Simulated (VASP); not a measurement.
# Y7Ga16 (a cell with a defect) in VASP: notebook

Runs on Y7Ga16 (a cell with a defect). Level: LDA. Tasks: single point.

Everything below comes from runs of VASP 6.6.1. Logs are shortened: lines on timing, memory, paths and dates and some standing lists are left out, and cuts for length are marked.

## (1) The cell of the first run

The cell holds a defect, 23 atoms: a = 8.340 Å, b = 8.340 Å, c = 8.130 Å, α = 90.00°, β = 90.00°, γ = 120.00°.

## (2) Single point, LDA

INCAR reads:

```
PREC = Accurate
ENCUT = 520
EDIFF = 1E-7
ISMEAR = -1
SIGMA = 0.1
LREAL = Auto
LASPH = T
NELM = 100
ALGO = Normal
ISIF = 2
LWAVE = F
LCHARG = F
GGA = CA
NBANDS = 160
```

KPOINTS reads:

```
Automatic mesh
0
Gamma
  2 2 2
```

POSCAR reads:

```
Y7Ga16
1.0
    8.3400355600      0.0000000000      0.0000000000
   -4.1700177800      7.2226843800      0.0000000000
    0.0000000000      0.0000000000      8.1303974800
Ga Y
16 7
Direct
    0.1672820969      0.3329886609      0.2449502629
    0.3337348736      0.1665102525      0.2561782502
    0.1672427257      0.3329602781      0.7562947587
    0.3337597132      0.1665006993      0.7452742643
    0.1668465625      0.8327646182      0.2567563277
    0.3337786391      0.6658975731      0.2567661674
    0.1668150895      0.8327565879      0.7433822288
    0.3337691373      0.6659051880      0.7447682619
    0.6674094399      0.3333185937      0.2563990266
    0.8343935880      0.1665415428      0.2570769763
    0.6674947151      0.3334701993      0.7440143013
    0.8343128683      0.1665000070      0.7440944941
    0.6674386032      0.8328011697      0.2557213230
    0.8339196552      0.6662884250      0.2452498792
    0.6675114959      0.8327527113      0.7445338330
    0.8339706610      0.6663276071      0.7569955854
    0.0006191433     -0.0003415628      0.0005384731
    0.0005789982     -0.0003304865      0.5005127990
    0.0006074197      0.4996153522      0.0005432699
    0.0006167738      0.4996323818      0.5005188258
    0.5005806119      0.4996434580      0.0005283875
    0.5006100093     -0.0003709147      0.5004877080
    0.5006269059      0.4996489962      0.5005651950
```

Potentials or basis: VASP PAW LDA potentials, release 64 (Ga_d, Y_sv).

Started as:

```sh
cat potpaw_LDA.64/Ga_d/POTCAR potpaw_LDA.64/Y_sv/POTCAR > POTCAR
mpirun -np 1 vasp_std > vasp.out
```

OUTCAR:

```text
PREC = Accurate
   ENCUT = 520
   EDIFF = 1E-7
   ISMEAR = -1
   LREAL = Auto
   LASPH = T
   NELM = 100
   ISIF = 2
   GGA = CA

 ion  position               nearest neighbor table
   1  0.167  0.333  0.245-  10 2.41   2 2.41   6 2.41  19 3.12  21 3.12  17 3.12  20 3.18  18 3.18
                            23 3.18
   2  0.334  0.167  0.256-   1 2.41   9 2.41   5 2.41  18 3.12  23 3.12  22 3.12  17 3.18  21 3.18

   3  0.167  0.333  0.756-   8 2.41   4 2.41  12 2.41  19 3.12  17 3.12  21 3.12  18 3.18  20 3.18
                            23 3.18
   4  0.334  0.167  0.745-   3 2.41  11 2.41   7 2.41  23 3.12  18 3.12  22 3.13  21 3.18  17 3.18
[... 25 lines left out ...]
  17  0.001  1.000  0.001-  16 3.12   3 3.12   1 3.12  14 3.12  13 3.18   4 3.18   2 3.18  15 3.18
                             5 3.18  12 3.18  10 3.18   7 3.19  18 4.06  18 4.07  19 4.17  21 4.17
  18  0.001  1.000  0.501-   7 3.11  10 3.12  12 3.12   5 3.12  15 3.12   2 3.12  13 3.12   4 3.12
                            14 3.18   1 3.18   3 3.18  16 3.19  17 4.06  17 4.07  20 4.17  22 4.17
  19  0.001  0.500  0.001-  16 3.12   3 3.12   1 3.12  14 3.12   8 3.18   9 3.18   5 3.18   6 3.18
                            12 3.18  10 3.18  11 3.18   7 3.19  20 4.07  20 4.07  21 4.17  17 4.17
  20  0.001  0.500  0.501-   7 3.11  10 3.12  11 3.12  12 3.12   5 3.12   6 3.12   9 3.12   8 3.12
                            14 3.18   1 3.18   3 3.18  16 3.19  19 4.07  19 4.07  18 4.17  22 4.17
  21  0.501  0.500  0.001-  16 3.12   3 3.12   1 3.12  14 3.12  13 3.18   4 3.18   2 3.18   8 3.18
                             9 3.18  15 3.18   6 3.18  11 3.18  23 4.06  23 4.07  19 4.17  17 4.17
  22  0.501  1.000  0.500-   7 3.12  10 3.12  12 3.12  11 3.12   6 3.12   5 3.12   9 3.12  15 3.12
                             8 3.12   2 3.12  13 3.13   4 3.13  18 4.17  23 4.17  20 4.17  20 4.17
  23  0.501  0.500  0.501-  11 3.12   6 3.12  15 3.12   9 3.12   8 3.12   2 3.12   4 3.12  13 3.12
                            14 3.18   1 3.18   3 3.18  16 3.18  21 4.06  21 4.07  18 4.17  22 4.17

  LATTYP: Found a hexagonal cell.
 ALAT       =     8.3400355600
 C/A-ratio  =     0.9748636467

  Lattice vectors:

 A1 = (   8.3400355600,   0.0000000000,   0.0000000000)
 A2 = (  -4.1700177800,   7.2226843800,   0.0000000000)
 A3 = (   0.0000000000,   0.0000000000,   8.1303974800)

Analysis of symmetry for initial positions (statically):
=====================================================================
 Subroutine PRICEL returns:
 Original cell was already a primitive cell.

 Routine SETGRP: Setting up the symmetry group for a
 hexagonal supercell.

 Subroutine GETGRP returns: Found  1 space group operations
 (whereof  1 operations were pure point group operations)
 out of a pool of 24 trial point group operations.

The static configuration has the point symmetry C_1 .

Analysis of symmetry for dynamics (positions and initial velocities):
=====================================================================
 Subroutine PRICEL returns:
 Original cell was already a primitive cell.

 Routine SETGRP: Setting up the symmetry group for a
 hexagonal supercell.

 Subroutine GETGRP returns: Found  1 space group operations
 (whereof  1 operations were pure point group operations)
 out of a pool of 24 trial point group operations.

The dynamic configuration has the point symmetry C_1 .

 Subroutine INISYM returns: Found  1 space group operations
 (whereof  1 operations are pure point group operations),
 and found     1 'primitive' translations

----------------------------------------------------------------------------------------

                                     Primitive cell

  volume of cell :     489.7544

  direct lattice vectors                    reciprocal lattice vectors
     8.340035560  0.000000000  0.000000000     0.119903565  0.069226339  0.000000000
    -4.170017780  7.222684380  0.000000000     0.000000000  0.138452679  0.000000000
     0.000000000  0.000000000  8.130397480     0.000000000  0.000000000  0.122995217

  length of vectors
     8.340035560  8.340037047  8.130397480     0.138452703  0.138452679  0.122995217

  position of ions in fractional coordinates (direct lattice)
     0.167282097  0.332988661  0.244950263
     0.333734874  0.166510252  0.256178250
     0.167242726  0.332960278  0.756294759
     0.333759713  0.166500699  0.745274264
     0.166846562  0.832764618  0.256756328
     0.333778639  0.665897573  0.256766167
[... 15 lines left out ...]
     0.500610009  0.999629085  0.500487708
     0.500626906  0.499648996  0.500565195

  ion indices of the primitive-cell ions
   primitive index   ion index
                 1           1
                 2           2
                 3           3
                 4           4
                 5           5
                 6           6
[... 15 lines left out ...]
                22          22
                23          23

----------------------------------------------------------------------------------------

 KPOINTS: Automatic mesh

Automatic generation of k-mesh.
 Grid dimensions read from file:
 generate k-points for:    2    2    2

 Generating k-lattice:

  Cartesian coordinates                     Fractional coordinates (reciprocal lattice)
     0.059951783  0.034613170  0.000000000     0.500000000  0.000000000  0.000000000
     0.000000000  0.069226339  0.000000000     0.000000000  0.500000000  0.000000000
     0.000000000  0.000000000  0.061497608     0.000000000  0.000000000  0.500000000

  Length of vectors
     0.069226352  0.069226339  0.061497608

  Shift w.r.t. Gamma in fractional coordinates (k-lattice)
     0.000000000  0.000000000  0.000000000

 Subroutine IBZKPT returns following result:
 ===========================================

 Found      8 irreducible k-points:

 Following reciprocal coordinates:
            Coordinates               Weight
  0.000000  0.000000  0.000000      1.000000
  0.500000  0.000000  0.000000      1.000000
  0.000000  0.500000  0.000000      1.000000
  0.500000  0.500000  0.000000      1.000000
  0.000000  0.000000  0.500000      1.000000
  0.500000  0.000000  0.500000      1.000000
  0.000000  0.500000  0.500000      1.000000
  0.500000  0.500000  0.500000      1.000000
   k-points           NKPTS =      8   k-points in BZ     NKDIM =      8   number of bands    NBANDS=    160
   number of dos      NEDOS =    301   number of ions     NIONS =     23
   total plane-waves  NPLWV = 245760
   dimension x,y,z NGX =    64 NGY =   64 NGZ =   60
   dimension x,y,z NGXF=   128 NGYF=  128 NGZF=  120
   ions per type =              16   7
   NGX,Y,Z   is equivalent  to a cutoff of  12.76, 12.76, 12.27 a.u.
   NGXF,Y,Z  is equivalent  to a cutoff of  25.51, 25.51, 24.54 a.u.
 SYSTEM =  unknown system
   PREC   = accura    normal or accurate (medium, high low for compatibility)
   ISTART =      0    job   : 0-new  1-cont  2-samecut
   ICHARG =      2    charge: 1-file 2-atom 10-const
   ISPIN  =      1    spin polarized calculation?
   LNONCOLLINEAR =      F non collinear calculations
   LSORBIT =      F    spin-orbit coupling
   LASPH  =      T    aspherical Exc in radial PAW
   ENCUT  =  520.0 eV  38.22 Ry    6.18 a.u.  15.51 15.51 15.12*2*pi/ulx,y,z
   NELM   =    100;   NELMIN=  2; NELMDL= -5     # of ELM steps
   EDIFF  = 0.1E-06   stopping-criterion for ELM
   LREAL  =      T    real-space projection
   EDIFFG = 0.1E-05   stopping-criterion for IOM
   NSW    =      0    number of steps for IOM
   IBRION =     -1    ionic relax: 0-MD 1-quasi-New 2-CG
   NFREE  =      0    steps in history (QN), initial steepest desc. (CG)
   ISIF   =      2    stress and relaxation
   ISYM   =      2    0-nonsym 1-usesym 2-fastsym
   POTIM  = 0.5000    time-step for ionic-motion
   TEBEG  =    0.0;   TEEND  =   0.0 temperature during run
   PSTRESS=    0.0 pullay stress
   NELECT =     285.0000    total number of electrons
   NUPDOWN=      -1.0000    fix difference up-down
   EMIN   =  10.00;   EMAX   =-10.00  energy-range for DOS
   EFERMI =   0.00;   METHOD = LEGACY
   ISMEAR =    -1;   SIGMA  =   0.10  broadening in eV -4-tet -1-fermi 0-gaus
   EFERMI_NEDOS =   21; number of points for ismear=-14 and -15
   IALGO  =     38    algorithm
   IMIX   =      4    mixing-type and parameters
     AMIX     =   0.40;   BMIX     =  1.00
     AMIX_MAG =   1.60;   BMIX_MAG =  1.00
  volume/ion in A,a.u.               =      21.29       143.70
  Fermi-wavevector in a.u.,A,eV,Ry     =   1.366775  2.582830 25.416687  1.868074
  Thomas-Fermi vector in A             =   2.492886
   LORBIT       =      0    0 simple, 1 ext, 2 COOP (PROOUT), +10 PAW based schemes
   GGA     = CA    functional components
   LHFCALC =     F    Hartree Fock is set to
   AEXX    =    0.0000 exact exchange contribution
   IVDW    =     0    specifies the selected vdW correction
   LEPSILON=     F    determine dielectric tensor
   LRPA    =     F    only Hartree local field effects (RPA)
 non-spin polarized calculation
  energy-cutoff  :      520.00
  volume of cell :      489.75
 maximum number of plane-waves:     13218
 NGX is ok and might be reduce to    64
   NGX = 31   NGY = 31   NGZ = 31

 number of electron     284.9999906 magnetization

 Free energy of the ion-electron system (eV)
  ---------------------------------------------------
  ext. energy  EPLUGINS =         0.00000000
  ---------------------------------------------------
  free energy    TOTEN  =      -119.23973170 eV

  energy without entropy =     -118.80488145  energy(sigma->0) =     -119.02230657

 E-fermi :   4.4031     XC(G=0): -10.8403

 val. band max:        4.3196690307   @ k =   0.5000   0.5000   0.0000
 cond. band min:       4.4981483371   @ k =   0.5000   0.0000   0.0000
 fundamental gap:      0.1784793065
 Fermi energy:         4.4031005758

 k-point     1 :       0.0000    0.0000    0.0000
  band No.  band energies     occupation
      1     -37.9135      2.00000
      2     -37.9088      2.00000
      3     -37.9037      2.00000
      4     -37.9003      2.00000
      5     -37.8051      2.00000
      6     -37.8008      2.00000
[... 1245 lines left out ...]
    153       6.6608      0.00000
    154       6.7412      0.00000
 [bands above 154 left out]

------------------------ aborting loop because EDIFF is reached ----------------------------------------

  FORCE on cell =-STRESS in cart. coord.  units (eV):
  Direction    XX          YY          ZZ          XY          YZ          ZX
  --------------------------------------------------------------------------------------
  -------------------------------------------------------------------------------------
  Total       -7.1614873     -7.1621423    -13.9475636     -0.0098445     -0.0009047      0.0009500
  in kB      -23.4280149    -23.4301577    -45.6279140     -0.0322050     -0.0029595      0.0031078
  external PRESSURE =     -30.8286955 kB  Pullay stress =       0.0000000 kB

 VOLUME and BASIS-vectors are now :
 -----------------------------------------------------------------------------
  energy-cutoff  :      520.00
  volume of cell :      489.75
      direct lattice vectors                 reciprocal lattice vectors
     8.340035560  0.000000000  0.000000000     0.119903565  0.069226339  0.000000000
    -4.170017780  7.222684380  0.000000000     0.000000000  0.138452679  0.000000000
     0.000000000  0.000000000  8.130397480     0.000000000  0.000000000  0.122995217

 POSITION                                       TOTAL-FORCE (eV/Angst)
 -----------------------------------------------------------------------------------
      0.00657      2.40507      1.99154        -0.000443      0.000402     -0.002161
      2.08901      1.20265      2.08283         0.000001     -0.001440      0.001990
      0.00636      2.40487      6.14898        -0.000312     -0.000457      0.003292
      2.08926      1.20258      6.05938         0.001100      0.000016     -0.000556
     -2.08114      6.01480      2.08753         0.001770      0.000838      0.001743
      0.00692      4.80957      2.08761        -0.002341      0.000289      0.000099
[... 15 lines left out ...]
      0.00663      7.22001      4.06916         0.000331      0.000021      0.000340
      2.09170      3.60881      4.06979        -0.000469     -0.000467     -0.002043
 -----------------------------------------------------------------------------------
    total drift:                                0.006753     -0.002492     -0.001880

  FREE ENERGIE OF THE ION-ELECTRON SYSTEM (eV)
  ---------------------------------------------------
  free  energy   TOTEN  =      -119.2397317000 eV

  energy  without entropy=     -118.8048814489  energy(sigma->0) =     -119.02230657
```

It took 17 min on 1 thread of AMD EPYC 9R45 (Zen 5), shared host; peak memory 0.63 GiB.

What came out:

* Free energy: -119.2397 eV
* Pressure: -3.1 GPa
* Largest force: 0.004 eV/Å

Forces on the atoms (eV/Å):
```
Ga   0.000  0.000 -0.002
Ga   0.000 -0.001  0.002
Ga   0.000  0.000  0.003
Ga   0.001  0.000 -0.001
Ga   0.002  0.001  0.002
Ga  -0.002  0.000  0.000
Ga   0.000 -0.001  0.001
Ga   0.000  0.003 -0.001
Ga   0.001  0.002  0.002
Ga  -0.001 -0.002  0.000
Ga   0.000 -0.002 -0.001
Ga   0.001  0.000  0.001
Ga   0.001  0.001  0.003
Ga  -0.001  0.000 -0.003
Ga  -0.003  0.000 -0.002
Ga   0.000  0.000  0.001
Y    0.000  0.000 -0.001
Y    0.001 -0.001  0.000
Y    0.000  0.000 -0.001
Y    0.000  0.000  0.000
Y    0.001 -0.001  0.000
Y    0.000  0.000  0.000
Y    0.000  0.000 -0.002
```

Stress tensor (GPa, compression positive):
```
-2.34  0.00  0.00
 0.00 -2.34  0.00
 0.00  0.00 -4.56
```

Levels at points of the mesh, in eV from the Fermi level:
```tsv
k point	band 141	band 142	band 143	band 144	band 145	band 146
(0.00, 0.00, 0.00)	-0.35	-0.14	-0.14	0.13	0.40	0.91
(0.50, 0.00, 0.00)	-0.17	-0.08	0.09	0.13	0.41	0.75
(0.00, 0.50, 0.00)	-0.18	-0.08	0.10	0.13	0.41	0.75
(0.50, 0.50, 0.00)	-0.18	-0.08	0.10	0.13	0.41	0.76
(0.00, 0.00, 0.50)	-0.45	-0.36	-0.36	-0.29	0.43	0.43
(0.50, 0.00, 0.50)	-0.24	-0.13	-0.11	0.25	0.28	0.43
(0.00, 0.50, 0.50)	-0.24	-0.13	-0.11	0.25	0.28	0.43
(0.50, 0.50, 0.50)	-0.25	-0.13	-0.10	0.25	0.28	0.43
```

Caveat: the k points lie up to 0.43 Å⁻¹ apart.

[end of part 1 of 2]
